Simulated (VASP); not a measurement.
Wanted: the native input for a VASP 6.6.1 run.

- Task: single point
- Functional: PBE
- Potentials or basis: VASP PAW PBE potentials, release 64 (Ga_d, O_h)
- Cutoff: 1340 eV
- k mesh: 6 × 6 × 6
- Occupations: fermi-dirac, width 0.02 eV
- Spin: no spin polarisation
- Dipole correction: no
- Further INCAR settings: ALGO = Normal; EDIFF = 1e-06; NBANDS = 55

The structure of Ga2O3 lies in POSCAR:

```
Ga2O3
1.0
    2.4922622641      1.4389082890      4.4806364994
   -2.4922622641      1.4389082890      4.4806364994
    0.0000000000     -2.8778165781      4.4806364994
Ga O
4 6
Direct
    0.3554263352      0.3554263352      0.3554263352
    0.1445736648      0.1445736648      0.1445736648
    0.6445736648      0.6445736648      0.6445736648
    0.8554263352      0.8554263352      0.8554263352
    0.5536335029      0.9463664971      0.2500000000
    0.2500000000      0.5536335029      0.9463664971
    0.9463664971      0.2500000000      0.5536335029
    0.4463664971      0.0536335029      0.7500000000
    0.7500000000      0.4463664971      0.0536335029
    0.0536335029      0.7500000000      0.4463664971
```

These files were run (other wordings do the same):

INCAR

```
PREC = Accurate
ENCUT = 1340
EDIFF = 1E-6
ISMEAR = -1
SIGMA = 0.02
LREAL = False
LASPH = True
NELM = 120
ALGO = Normal
ISIF = 2
LWAVE = False
LCHARG = False
GGA = PE
NBANDS = 55
GGA_COMPAT = False
```

KPOINTS

```
Automatic mesh
0
Gamma
  6 6 6
```

Potentials or basis: VASP PAW PBE potentials, release 64 (Ga_d, O_h).

Run with:

```console
$ cat potpaw_PBE.64/Ga_d/POTCAR potpaw_PBE.64/O_h/POTCAR > POTCAR
$ mpirun -np 1 vasp_std > vasp.out
```

Results of the run:

| Property | Result |
| --- | --- |
| Pressure | 10.2 GPa |
| Largest force | 0.076 eV/Å |
| Band gap on the k mesh | 2.85 eV (least direct gap 3.10 eV) |

Caveat: the cell stands under pressure.

Wall time 9.1 min on 1 thread of Intel(R) Xeon(R) 6975P-C (Granite Rapids), with other jobs on the host, peak memory 0.86 GiB.
